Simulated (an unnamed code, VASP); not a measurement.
**TiMoSe4: VASP beside the unnamed code**

File INCAR:

```
SYSTEM = TiMoSe4
PREC     = Accurate       ! precision mode
ENCUT    = 600            ! plane-wave cutoff, eV
EDIFF    = 1E-6           ! SCF threshold, eV
ISMEAR   = 0              ! smearing method
SIGMA    = 0.15           ! smearing width, eV
LREAL    = .False.        ! projectors in reciprocal space
LASPH    = .True.         ! aspherical terms in the spheres
NELM     = 150            ! most SCF steps
ALGO     = Normal         ! electronic algorithm
ISIF     = 3              ! what is computed and relaxed
LWAVE    = .False.        ! write WAVECAR
LCHARG   = .False.        ! write CHGCAR
ISPIN    = 2              ! spin polarisation
MAGMOM   = 1 1 0 0 0 0    ! initial moments
LORBIT   = 11             ! projections on sites
LMAXMIX  = 4              ! l up to which the mixer works
GGA      = PE             ! functional
IBRION   = 2              ! ionic algorithm
NSW      = 36             ! ionic steps
EDIFFG   = -0.08          ! ionic threshold
```

The input KPOINTS:

```
regular mesh
0
Gamma
  2 2 3
  0 0 0
```

POSCAR

```
TiMoSe4
1.0
    6.3465194800      0.0000000000      0.0000000000
   -3.1732597400      5.4962471000      0.0000000000
    0.0000000000      0.0000000000      4.8665540600
Ti Mo Se
1 1 4
Direct
    0.0000000000      0.0000000000      0.5000000000
    0.0000000000      0.0000000000      0.0000000000
    0.3333333300      0.6666666700      0.0000000000
    0.6666666700      0.3333333300      0.0000000000
    0.3333333300      0.6666666700      0.5000000000
    0.6666666700      0.3333333300      0.5000000000
```

Input for the unnamed code:

```yaml
crystal:
  lattice:
    - [6.34651948, 0.0, 0.0]
    - [-3.17325974, 5.4962471, 0.0]
    - [0.0, 0.0, 4.86655406]
  atoms:
    - { symbol: Ti, position: [0.0, 0.0, 0.5], spin: 1.0 }
    - { symbol: Mo, position: [0.0, 0.0, 0.0], spin: 1.0 }
    - { symbol: Se, position: [0.33333333, 0.66666667, 0.0] }
    - { symbol: Se, position: [0.66666667, 0.33333333, 0.0] }
    - { symbol: Se, position: [0.33333333, 0.66666667, 0.5] }
    - { symbol: Se, position: [0.66666667, 0.33333333, 0.5] }
basis:
  ecutwfc: 420
kpoints:
  mp_grid: { grid: [2, 2, 3] }
hamiltonian:
  xc: pbe
scf:
  occupations: { method: gaussian, width: 0.15 }
  lower_state_search: "off"
output:
  forces: true
  stress: true
  eigenvalues: true
  populations: true
magnetization:
  spin_polarized: true
relax:
  adjacent_minimum: "off"
  f_tol: 0.08
  max_steps: 16
  cell: { stress_tol: 0.8 }
```

Alike in both runs: task relaxation of cell and atoms; functional PBE; k mesh 2 × 2 × 3; occupations gaussian, width 0.15 eV; collinear spin.

|  | VASP | unnamed code |
| --- | --- | --- |
| version | VASP 6.6.1 | unnamed code |
| potentials or method | VASP PAW PBE potentials, release 64 (Ti_sv, Mo_sv, Se), cutoff 600 eV | scalar-relativistic, plane waves, PAW |
| valence electrons in the cell | 50 | 90 |

```csv
,VASP,unnamed code,unnamed code less VASP
"gap on the k mesh at the Fermi level, each at its own relaxed structure (eV)",none,none,-
net moment per atom (μB),0.00,0.14,+0.143
size of the moment on the site where the two differ most (μB),0.02,0.79,+0.772
relaxed volume (Å³/atom),18.75,18.82,+0.069
relaxed length of the cell vector where the two differ most in proportion (Å),5.374,5.386,+0.0123
```

The net moments are unlike, so the other rows may belong to different states. Site moments also hang on the region over which each program counts them. A gap of «none» marks a metal or a gap that the smearing closes. VASP's potentials hold 50 valence electrons a cell and the unnamed code's 90, so a difference there can come from the potentials and not from the codes. The unnamed code's warnings: seeded moment not kept.

The k mesh is coarse, so the values compare programs but aren't converged. Noted on VASP's run: the volume moved by over 15 %.

Time and hardware:

- unnamed code: 110 s of wall time on 1 thread of an Intel Xeon at 2.7 GHz, started by `dft run input.yaml --threads 1 --pin off --max-ram 2560MiB --backend cpu --events-out ev --progress --plain --runs-dir out`.

Each time is that of a single run on a shared host, so it is rough. The unnamed code's time covers its whole relaxation, of 11 steps. The unnamed code was a development build. These times show the scale of the cost.
